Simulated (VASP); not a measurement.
A run of VASP 6.6.1 is set up as follows.

POSCAR

```
NaTlS2
1.0
    4.1044901738      0.0000000000      0.0000000000
    0.0000000000      4.1044901738      0.0000000000
    0.0000000000      0.0000000000      6.6389352781
Na S Tl
1 2 1
Direct
    0.0000000000      0.0000000000      0.0000000000
    0.0000000000      0.5000000000      0.2708669250
    0.5000000000      0.0000000000      0.7291330750
    0.5000000000      0.5000000000      0.5000000000
```

The input INCAR.step1:

```
PREC     = Accurate       # precision mode
ENCUT    = 520            # plane-wave cutoff, eV
EDIFF    = 1E-5           # SCF threshold, eV
ISMEAR   = 0              # smearing method
SIGMA    = 0.01           # smearing width, eV
LREAL    = F              # projectors in reciprocal space
LASPH    = T              # aspherical terms in the spheres
NELM     = 100            # most SCF steps
ALGO     = Normal         # electronic algorithm
ISIF     = 2              # what is computed and relaxed
LWAVE    = T              # write WAVECAR
LCHARG   = F              # write CHGCAR
GGA      = PE             # functional
NBANDS   = 24             # bands
KPAR     = 2
```

INCAR.step2

```
PREC     = Accurate       # precision mode
ENCUT    = 520            # plane-wave cutoff, eV
EDIFF    = 1E-6           # SCF threshold, eV
ISMEAR   = 0              # smearing method
SIGMA    = 0.01           # smearing width, eV
LREAL    = F              # projectors in reciprocal space
LASPH    = T              # aspherical terms in the spheres
NELM     = 100            # most SCF steps
ALGO     = Normal         # electronic algorithm
ISIF     = 2              # what is computed and relaxed
LWAVE    = F              # write WAVECAR
LCHARG   = F              # write CHGCAR
GGA      = PE             # functional
LHFCALC  = T              # exact exchange
HFSCREEN = 0.2079         # screening, 1/A
PRECFOCK = Normal       
ISTART   = 1            
NBANDS   = 24             # bands
KPAR     = 2
```

Contents of KPOINTS:

```
regular mesh
0
Gamma
  4 4 4
```

Potentials or basis: VASP PAW PBE potentials, release 64 (Na_pv, S, Tl_d).

Launch:

```console
$ cat potpaw_PBE.64/Na_pv/POTCAR potpaw_PBE.64/S/POTCAR potpaw_PBE.64/Tl_d/POTCAR > POTCAR
$ cp INCAR.step1 INCAR
$ mpirun -np 2 vasp_std > vasp.out
$ cp INCAR.step2 INCAR
$ mpirun -np 2 vasp_std > vasp.out
```

**Question.** Predict the largest force.

**Answer.** 0.180 eV/Å.

**Question.** Estimate the band gap on the k mesh.

**Answer.** 1.70 eV.

Stress tensor (GPa, compression positive):
```
-0.26  0.00  0.00
 0.00 -0.26  0.00
 0.00  0.00 -0.46
```

Caveat: the PAW data sets were made with another functional, which shifts forces and pressure a little; spin-orbit coupling is left out, which moves the levels of the heavy elements.

The HSE06 single point behind this (4 atoms in its input) took 26 min of wall time on 2 MPI ranks of Intel Xeon Platinum 8488C (Sapphire Rapids). The host was shared with other jobs.
